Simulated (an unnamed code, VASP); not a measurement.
# One calculation of GaN, two programs

File POSCAR:

```
GaN
1.0
    3.3000346668      0.0000000000      0.0000000000
   -1.6500173334      2.8579138548      0.0000000000
    0.0000000000      0.0000000000      4.7558752377
Ga N
2 2
Direct
    0.3333333333      0.6666666667      0.2500000000
    0.6666666667      0.3333333333      0.7500000000
    0.6666666667      0.3333333333      0.2500000000
    0.3333333333      0.6666666667      0.7500000000
```

INCAR.step1

```
PREC = Accurate
ENCUT = 520
EDIFF = 1E-5
ISMEAR = -1
SIGMA = 0.05
LREAL = F
LASPH = T
NELM = 60
ALGO = Normal
ISIF = 2
LWAVE = T
LCHARG = F
GGA = PE
NBANDS = 26
```

Contents of INCAR.step2:

```
PREC = Accurate
ENCUT = 520
EDIFF = 1E-6
ISMEAR = -1
SIGMA = 0.05
LREAL = F
LASPH = T
NELM = 60
ALGO = Normal
ISIF = 2
LWAVE = F
LCHARG = F
GGA = PE
LHFCALC = T
HFSCREEN = 0.2079
PRECFOCK = Normal
ISTART = 1
NBANDS = 26
```

The input KPOINTS:

```
Automatic mesh
0
Gamma
  6 6 2
```

Input for the unnamed code:

```yaml
crystal:
  lattice:
    - [3.3000346668, 0.0, 0.0]
    - [-1.6500173334, 2.8579138548, 0.0]
    - [0.0, 0.0, 4.7558752377]
  atoms:
    - { symbol: Ga, position: [0.3333333333, 0.6666666667, 0.25] }
    - { symbol: Ga, position: [0.6666666667, 0.3333333333, 0.75] }
    - { symbol: "N", position: [0.6666666667, 0.3333333333, 0.25] }
    - { symbol: "N", position: [0.3333333333, 0.6666666667, 0.75] }
kpoints:
  mp_grid: { grid: [6, 6, 2] }
hamiltonian:
  xc: hse06
scf:
  occupations: { method: fermi_dirac, width: 0.05 }
  n_extra_bands: 5
output:
  forces: true
  stress: true
  eigenvalues: true
```

Alike in both runs: task single point; functional HSE06; k mesh 6 × 6 × 2; occupations fermi-dirac, width 0.05 eV; no spin polarisation.

|  | VASP | unnamed code |
| --- | --- | --- |
| version | VASP 6.6.1 | unnamed code |
| potentials or method | VASP PAW PBE potentials, release 64 (Ga_d, N) | plane waves |
| plane-wave cutoff (eV) | 520 | 420 |
| valence electrons in the cell | 36 | 36 |

```tsv
	VASP	unnamed code	unnamed code less VASP
gap on the k mesh at the Fermi level (eV)	2.69	2.68	-0.016
pressure (GPa)	-0.3	-0.2	+0.08
traceless stress, the component that is largest in VASP (GPa)	0.59	0.26	-0.336
```

The unnamed code's warnings: stress exchange threshold loose, stress scf threshold loose.

The k mesh is coarse, so the values compare programs but aren't converged.

How long it took:

- unnamed code: 14 s of wall time on 4 threads of an Arm Neoverse N1, started by `dft run input.yaml --threads 4 --pin off --max-ram 3686MiB --backend cpu --events-out ev --progress --plain --runs-dir out`.

Each time is that of a single run on a shared host, so it is rough. A run may also have computed things that aren't shown. The unnamed code was a development build.
